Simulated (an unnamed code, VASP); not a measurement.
## One calculation of Ga4AsN3, two programs

INCAR

```
SYSTEM = Ga4AsN3
  ALGO = Normal
  EDIFF = 1E-6
  ENCUT = 700
  GGA = PE
  GGA_COMPAT = .False.
  ISIF = 2
  ISMEAR = -1
  LASPH = .True.
  LCHARG = .False.
  LREAL = .False.
  LWAVE = .False.
  NBANDS = 51
  NELM = 120
  PREC = Accurate
  SIGMA = 0.02
```

File KPOINTS:

```
k-points
0
Gamma
  8 8 8
  0 0 0
```

POSCAR

```
Ga4AsN3
1.0
   -2.4096374658      2.4096374658      4.7187606048
    2.4096374658     -2.4096374658      4.7187606048
    2.4096374658      2.4096374658     -4.7187606048
N Ga As
3 4 1
Direct
    0.2500000000      0.7500000000      0.5000000000
    0.5000000000      0.5000000000      0.0000000000
    0.7500000000      0.2500000000      0.5000000000
    0.8557903299      0.4185398559      0.0000000000
    0.1442096701      0.1442096701      0.5627495260
    0.4185398559      0.8557903299      0.0000000000
    0.5814601441      0.5814601441      0.4372504740
    0.0000000000      0.0000000000      0.0000000000
```

Input for the unnamed code:

```yaml
crystal:
  lattice:
    - [-2.4096374658, 2.4096374658, 4.7187606048]
    - [2.4096374658, -2.4096374658, 4.7187606048]
    - [2.4096374658, 2.4096374658, -4.7187606048]
  atoms:
    - { symbol: "N", position: [0.25, 0.75, 0.5] }
    - { symbol: Ga, position: [0.8557903299, 0.4185398559, 0.0] }
    - { symbol: "N", position: [0.5, 0.5, 0.0] }
    - { symbol: Ga, position: [0.1442096701, 0.1442096701, 0.562749526] }
    - { symbol: "N", position: [0.75, 0.25, 0.5] }
    - { symbol: Ga, position: [0.4185398559, 0.8557903299, 0.0] }
    - { symbol: As, position: [0.0, 0.0, 0.0] }
    - { symbol: Ga, position: [0.5814601441, 0.5814601441, 0.437250474] }
kpoints:
  mp_grid: { grid: [8, 8, 8] }
  band_path:
    path:
      - [[0.0, 0.0, 0.0], [1.588789299435e-18, -1.588789299435e-18, 0.5], [0.25, 0.25, 0.25], [-2.736877165482e-17, 0.5, 2.736877165482e-17], [0.0, 0.0, 0.0], [0.5, 0.5, -0.5], [0.315190983479, 0.684809016521, -0.315190983479]]
      - [[-0.315190983479, 0.315190983479, 0.315190983479], [0.0, 0.0, 0.0]]
      - [[1.588789299435e-18, -1.588789299435e-18, 0.5], [-0.1303819669579, 0.1303819669579, 0.5]]
      - [[0.5, 0.5, -0.1303819669579], [0.5, 0.5, -0.5]]
    npoints: 10
hamiltonian:
  xc: pbe
scf:
  occupations: { method: fermi_dirac, width: 0.02 }
  n_extra_bands: 6
output:
  forces: true
  stress: true
  eigenvalues: true
  write_density: true
  write_potential: true
  elf: true
  volumetric_format: npy
```

Alike in both runs: task single point; functional PBE; k mesh 8 × 8 × 8; occupations fermi-dirac, width 0.02 eV; no spin polarisation.

|  | VASP | unnamed code |
| --- | --- | --- |
| version | VASP 6.6.1 | unnamed code |
| potentials or method | VASP PAW PBE potentials, release 64 (N, Ga_d, As_d) | plane waves, PAW |
| plane-wave cutoff (eV) | 700 | 420 |
| valence electrons in the cell | 82 | 82 |

|  | VASP | unnamed code | unnamed code less VASP |
| --- | --- | --- | --- |
| pressure (GPa) | 5.0 | 4.9 | -0.05 |
| rms of the force components (eV/Å) | 0.029 | 0.037 | +0.0079 |

How long it took:

|  | unnamed code | VASP |
| --- | --- | --- |
| wall time | 21 s | not given |
| run on | 4 threads | 1 core |
| processor | Arm Neoverse V1 | AMD EPYC 7R13 (Zen 3) |
| launch command | `dft run input.yaml --threads 4 --pin off --max-ram 6451MiB --backend cpu --events-out ev --progress --plain --runs-dir out` | `mpirun -np 1 vasp_std > vasp.out` |

Each time is that of a single run on a shared host, so it is rough. A run may also have computed things that aren't shown. The unnamed code was a development build.
